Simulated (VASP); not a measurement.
Ta:

```xyz
1
Lattice="-1.6513 1.6513 1.6513 1.6513 -1.6513 1.6513 1.6513 1.6513 -1.6513" Properties=species:S:1:pos:R:3 pbc="T T T"
Ta    0.0000    0.0000    0.0000
```

| Property | Result |
| --- | --- |
| Program | VASP 6.6.1 |
| Task | relaxation of cell and atoms |
| Functional | PBEsol |
| Potentials or basis | VASP PAW PBE potentials, release 64 (Ta_pv) |
| Cutoff | 500 eV |
| k mesh | 11 × 11 × 11 |
| Occupations | fermi-dirac, width 0.1 eV |
| Spin | no spin polarisation |

At the start: pressure -3.8 GPa; volume 18.01 Å³/atom.

**Question.** Where does the relaxation end?

**Answer.** Over 3 steps the energy falls by 4.1 meV/atom and the volume is 17.68 Å³/atom (-1.8 %); space group Im-3m (No. 229, to 0.1 Å) before and after.

Step by step:
| step | energy change (eV) | largest force (eV/Å) | pressure (GPa) | volume (Å³) |
| --- | --- | --- | --- | --- |
| 1 | 0.0000 | 0.0000 | -3.80 | 18.01 |
| 2 | 0.0187 | 0.0000 | 10.05 | 16.92 |
| 3 | -0.0041 | 0.0000 | -0.06 | 17.68 |

Final structure:
```
CELL_PARAMETERS angstrom
-1.64111 1.64111 1.64111
1.64111 -1.64111 1.64111
1.64111 1.64111 -1.64111
ATOMIC_POSITIONS crystal
Ta 0.00000 0.00000 0.00000
```

Caveat: the PAW data sets were made with another functional, which shifts forces and pressure a little.

The PBEsol cell relaxation behind this took 25 s on one MPI rank of Intel Xeon (Emerald Rapids). Command: `mpirun -np 1 vasp_std > vasp.out`. The host was shared with other jobs.
